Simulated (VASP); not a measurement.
Input of a VASP 6.6.1 run:

File INCAR:

```
ALGO     = Normal         # electronic algorithm
EDIFF    = 1E-6           # SCF threshold, eV
ENCUT    = 600            # plane-wave cutoff, eV
GGA      = PE             # functional
GGA_COMPAT= F            
ISIF     = 2              # what is computed and relaxed
ISMEAR   = 0              # smearing method
ISPIN    = 2              # spin polarisation
LASPH    = T              # aspherical terms in the spheres
LCHARG   = F              # write CHGCAR
LMAXMIX  = 4              # l up to which the mixer works
LORBIT   = 11             # projections on sites
LREAL    = F              # projectors in reciprocal space
LWAVE    = F              # write WAVECAR
MAGMOM   = 0 0 1 0 0 0    # initial moments
NBANDS   = 36             # bands
NELM     = 200            # most SCF steps
PREC     = Accurate       # precision mode
SIGMA    = 0.1            # smearing width, eV
```

Contents of KPOINTS:

```
k-points
0
Gamma
  6 6 2
```

File POSCAR:

```
Hf2TaN3
1.0
    3.2853603600      0.0000000000      0.0000000000
    0.0000000000      3.2853603600      0.0000000000
    0.0000000000      0.0000000000      8.0086993900
Hf Ta N
2 1 3
Direct
    0.0000000000      0.0000000000      0.0094770000
    0.5000000000      0.5000000000      0.4938240100
    0.5000000000      0.5000000000      0.1658110000
    0.0000000000      0.0000000000      0.6709480300
    0.0000000000      0.0000000000      0.3257620000
    0.5000000000      0.5000000000      0.8341779700
```

Potentials or basis: VASP PAW PBE potentials, release 64 (Hf_pv, Ta_pv, N).

The run is started by

```console
$ cat potpaw_PBE.64/Hf_pv/POTCAR potpaw_PBE.64/Ta_pv/POTCAR potpaw_PBE.64/N/POTCAR > POTCAR
$ mpirun -np 1 vasp_std > vasp.out
```

(1) What does it give for the pressure?

(2) What does it give for the largest force?

(3) Estimate the net moment.

Answers

(1) -12.2 GPa.

(2) 9.544 eV/Å.

(3) 0.00 μB per cell.

Caveat: the k points lie up to 0.39 Å⁻¹ apart, too coarse for converged energies and pressures of a metal; forces of over 1 eV/Å act on the atoms, so gaps and moduli don't describe the material at rest.

Timing: the PBE single point behind this (6 atoms in its input) took 4.9 min (wall time) on one MPI rank of virtual AMD Turin. The host was shared, so the time is rough.
